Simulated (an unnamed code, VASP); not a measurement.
# Al in VASP and in the unnamed code

File INCAR:

```
ALGO     = Normal         # electronic algorithm
DIPOL    = 0.5 0.5 0.437
EDIFF    = 1E-6           # SCF threshold, eV
ENCUT    = 400            # plane-wave cutoff, eV
GGA_COMPAT= False        
IDIPOL   = 3            
ISIF     = 2              # what is computed and relaxed
ISMEAR   = 1              # smearing method
LASPH    = True           # aspherical terms in the spheres
LCHARG   = False          # write CHGCAR
LDIPOL   = True         
LREAL    = False          # projectors in reciprocal space
LWAVE    = False          # write WAVECAR
NBANDS   = 24             # bands
NELM     = 120            # most SCF steps
NELMDL   = -8           
PREC     = Accurate       # precision mode
SIGMA    = 0.1            # smearing width, eV
```

KPOINTS

```
k-points
0
Gamma
  9 9 1
```

The input POSCAR:

```
Al
1.0
    4.8889137414      0.0000000000      0.0000000000
   -2.4444568707      4.2339234969      0.0000000000
    0.0000000000      0.0000000000     21.2998222893
Al
9
Direct
   -0.0000003333     -0.0000003333      0.3286412396
    0.3333333333      0.6666670000      0.3286412396
    0.6666670000      0.3333333333      0.3286412396
    0.3333333333      0.9995851862      0.4367931678
    0.6670814804      0.6670814804      0.4367931678
   -0.0004148138      0.3333333333      0.4367931678
    0.6666666667      1.0000000000      0.5452094641
    0.0000000000      0.6666666667      0.5452094641
    0.3333333333      0.3333333333      0.5449454742
```

Input for the unnamed code:

```yaml
crystal:
  lattice:
    - [4.8889137414, 0.0, 0.0]
    - [-2.4444568707, 4.2339234969, 0.0]
    - [0.0, 0.0, 21.2998222893]
  atoms:
    - { symbol: Al, position: [-3.333e-07, -3.333e-07, 0.3286412396] }
    - { symbol: Al, position: [0.3333333333, 0.666667, 0.3286412396] }
    - { symbol: Al, position: [0.666667, 0.3333333333, 0.3286412396] }
    - { symbol: Al, position: [0.3333333333, 0.9995851862, 0.4367931678] }
    - { symbol: Al, position: [0.6670814804, 0.6670814804, 0.4367931678] }
    - { symbol: Al, position: [-0.0004148138, 0.3333333333, 0.4367931678] }
    - { symbol: Al, position: [0.6666666667, 1.0, 0.5452094641] }
    - { symbol: Al, position: [0.0, 0.6666666667, 0.5452094641] }
    - { symbol: Al, position: [0.3333333333, 0.3333333333, 0.5449454742] }
basis:
  ecutwfc: 420
kpoints:
  mp_grid: { grid: [9, 9, 1] }
hamiltonian:
  xc: lda
  pseudopotentials: { kind: paw, paw: { folder: soft_1 } }
scf:
  occupations: { method: methfessel_paxton, width: 0.1 }
  n_extra_bands: 12
  max_iter: 160
output:
  forces: true
  eigenvalues: true
  write_density: true
  write_potential: true
  elf: true
  volumetric_format: npy
efield:
  axis: 3
  dipole_correction: true
```

Alike in both runs: task single point; functional LDA; k mesh 9 × 9 × 1; occupations methfessel-paxton of order 1, width 0.1 eV; no spin polarisation.

```csv
,VASP,unnamed code
version,VASP 6.6.1,unnamed code
potentials or method,"VASP PAW LDA potentials, release 64 (Al), cutoff 400 eV","scalar-relativistic, plane waves, PAW"
valence electrons in the cell,27,27
```

VASP gave:

- gap on the k mesh at the Fermi level (eV): none
- rms of the force components (eV/Å): 0.011

Problem. Which values does the unnamed code return?

Solution. gap on the k mesh at the Fermi level (eV): none; rms of the force components (eV/Å): 0.013.

LDA's correlation is that of Perdew and Zunger in VASP and of Perdew and Wang (1992) in the unnamed code. Atom by atom the forces differ by 0.002 eV/Å (rms over components). A gap of «none» marks a metal or a gap that the smearing closes. The unnamed code's warnings: xc potential rough in thin density.

How long it took:

|  | VASP | unnamed code |
| --- | --- | --- |
| wall time | not given | 4.2 s |
| run on | 1 core | 4 threads |
| processor | Intel Xeon 6975P-C (Granite Rapids) | Intel Xeon Platinum 8259CL (Skylake/Cascade Lake) |
| launch command | `mpirun -np 1 vasp_std > vasp.out` | `dft run input.yaml --threads 4 --pin off --max-ram 11264MiB --backend cpu --events-out ev --progress --plain --runs-dir out` |

Each run was timed once on a host shared with other jobs, which can slow it. A run may also have computed things that aren't shown. The unnamed code was a development build.
